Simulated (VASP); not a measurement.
Here is a VASP 6.6.1 calculation.

File INCAR:

```
SYSTEM = Ga15H2N16
PREC = Accurate
ENCUT = 520
EDIFF = 1E-6
ISMEAR = 0
SIGMA = 0.01
LREAL = Auto
LASPH = .TRUE.
NELM = 150
ALGO = Normal
ISIF = 2
LWAVE = .FALSE.
LCHARG = .FALSE.
ISPIN = 2
MAGMOM = 0.01 0.01 0.01 0 0.01 0.01 0.01 0.01 0.01 0.01 0.01 0.01 0.01 0.01 0.01 0.02 0.05 0.12 0.05 0.05 0.07 0.04 0.05 0.03 0.06 0.09 0.63 0.6 0.08 0.1 0.05 0 0
LORBIT = 11
NUPDOWN = 3.0
GGA = PE
NBANDS = 164
```

Contents of KPOINTS:

```
Automatic mesh
0
Gamma
  1 1 1
  0.25 0.25 0.25
```

File POSCAR:

```
Ga15H2N16
1.0
    6.4372426900      0.0000000029      0.0000000000
   -3.2186213475      5.5748156986      0.0000000000
    0.0000000000      0.0000000000     10.4870679900
Ga N H
15 16 2
Direct
    0.3312875056      0.1640945940      0.2453129561
    0.1690885084      0.3419149596      0.5015954181
    0.3227012131      0.1618476632      0.7504187674
    0.1635515121      0.3332071248      0.9993422561
    0.3328694521      0.6639441305      0.2480908376
    0.1762762354      0.8396013225      0.5018873324
    0.3307752138      0.6651942589      0.7514772278
    0.1644485360      0.8309489581      0.9985632289
    0.8320059342      0.1630967482      0.2460213742
    0.8341441574      0.1613718743      0.7508819057
    0.6647768828      0.3316164300      0.9988755468
    0.8312790003      0.6591042500      0.2456524092
    0.6592580544      0.8296306732      0.5019873904
    0.8354851568      0.6726887723      0.7496604021
    0.6636990683      0.8301621095      0.9993939645
    0.3230397381      0.1687954419      0.4339572693
    0.1644301787      0.3312373106      0.1873339462
    0.3307536613      0.1653027949      0.9399057774
    0.1640165622      0.3343967081      0.6885981489
    0.3332606216      0.6685366695      0.4365266899
    0.1653305197      0.8306677086      0.1876637742
    0.3318932680      0.6651379431      0.9393751975
    0.1656555343      0.8328099450      0.6893697392
    0.8414665635      0.1625855733      0.4357044967
    0.6640566230      0.3284336087      0.1882322181
    0.8308322254      0.1631536923      0.9395178911
    0.6625910288      0.3317514575      0.7100693841
    0.8548067604      0.7061223087      0.4305796994
    0.6658504559      0.8302617819      0.1883696265
    0.8317993356      0.6647462632      0.9390780700
    0.6617965089      0.8313444347      0.6885790447
    0.4981570574      0.2744196011      0.4631463911
    0.7583671891      0.2523221365      0.4697729452
```

Potentials or basis: VASP PAW PBE potentials, release 64 (Ga_d, N, H).

Run with:

```sh
$ cat potpaw_PBE.64/Ga_d/POTCAR potpaw_PBE.64/N/POTCAR potpaw_PBE.64/H/POTCAR > POTCAR
$ mpirun -np 1 vasp_std > vasp.out
```

Predict the pressure.

3.9 GPa.

What does it give for the largest force?

0.197 eV/Å.

Forces on the atoms (eV/Å):
```
Ga  -0.069  0.035 -0.113
Ga  -0.111 -0.020  0.025
Ga  -0.031  0.113  0.086
Ga   0.127 -0.031 -0.003
Ga  -0.094  0.020 -0.020
Ga   0.046 -0.187  0.045
Ga  -0.006  0.034  0.015
Ga   0.068  0.029  0.035
Ga  -0.050  0.073  0.047
Ga  -0.069  0.024 -0.074
Ga  -0.002 -0.055 -0.022
Ga  -0.062  0.052  0.001
Ga   0.049  0.062  0.006
Ga  -0.130 -0.024 -0.029
Ga   0.036 -0.028 -0.016
N    0.012  0.050  0.063
N    0.043 -0.024  0.018
N   -0.048 -0.005 -0.026
N    0.057 -0.036  0.036
N   -0.043  0.096  0.010
N    0.046 -0.009 -0.013
N   -0.058  0.002 -0.017
N    0.070 -0.055 -0.116
N    0.008 -0.058 -0.057
N    0.029 -0.026  0.010
N   -0.042  0.051  0.034
N    0.111 -0.003 -0.038
N   -0.013 -0.017  0.038
N    0.039 -0.053 -0.037
N   -0.048  0.019 -0.006
N    0.093 -0.025  0.068
H    0.075 -0.073  0.062
H   -0.031  0.067 -0.012
```

Caveat: the k points lie up to 0.56 Å⁻¹ apart; the total moment is fixed, so each spin has its own Fermi level and the state may be an excited one.

The PBE single point behind this (33 atoms in its input) took 37 min of wall time on one MPI rank of Intel Xeon Platinum 8259CL (Skylake/Cascade Lake). The host was shared with other jobs.
